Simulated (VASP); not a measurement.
# SrC4: single point with PBE

SrC4:

```xyz
5
Lattice="4.2845 -4.2845 0.0000 4.2845 4.2845 0.0000 0.0000 0.0000 3.9385" Properties=species:S:1:pos:R:3 pbc="T T T"
Sr    0.0000    0.0000    0.0000
C     4.2845   -1.6710    0.0000
C     4.2845    1.6710    0.0000
C     6.8981    0.0000    1.9692
C     1.6710    0.0000    1.9692
```

This cell differs from its parent crystal: atoms taken out.

```yaml
Program: VASP 6.6.1
Task: single point
Functional: PBE
Potentials_or_basis: VASP PAW PBE potentials, release 64 (Sr_sv, C)
Cutoff: 600 eV
k_mesh: 4 × 4 × 4
Occupations: gaussian, width 0.1 eV
Spin: no spin polarisation
```

```
Pressure               : -4.4 GPa
Largest force          : 0.914 eV/Å
Band gap on the k mesh : zero (bands 13 and 14 overlap by 0.25 eV)
```

Forces in eV/Å, atoms in the order of the input:
```
Sr   0.000  0.000  0.000
C    0.000  0.914  0.000
C    0.000 -0.914  0.000
C   -0.076  0.000  0.000
C    0.076  0.000  0.000
```

Stress tensor (GPa, compression positive):
```
-6.94  0.00  0.00
 0.00 -5.27  0.00
 0.00  0.00 -1.13
```

Levels at points of the mesh, in eV from the Fermi level:
```csv
k point,band 10,band 11,band 12,band 13,band 14,band 15,band 16,band 17
"(0.00, 0.00, 0.00)",-1.20,-0.37,-0.33,-0.10,0.04,0.31,0.63,1.09
"(0.50, 0.00, 0.00)",-0.62,-0.39,-0.38,-0.08,-0.01,0.52,0.59,0.62
"(0.50, 0.50, 0.00)",-0.60,-0.39,-0.37,-0.19,0.11,0.57,0.58,0.60
"(0.00, 0.00, 0.50)",-0.68,-0.64,-0.47,-0.13,0.06,0.19,0.25,0.34
"(0.50, 0.00, 0.50)",-1.06,-0.38,-0.27,0.12,0.13,0.18,0.20,0.31
"(0.50, 0.50, 0.50)",-1.23,-0.85,-0.71,-0.24,0.36,0.47,0.68,0.78
```

Run time: 56 s on 1 thread of Intel Xeon 8481C (shared host), peak memory 0.29 GiB.

Caveat: the k points lie up to 0.40 Å⁻¹ apart; the cell differs from its parent crystal (atoms taken out).
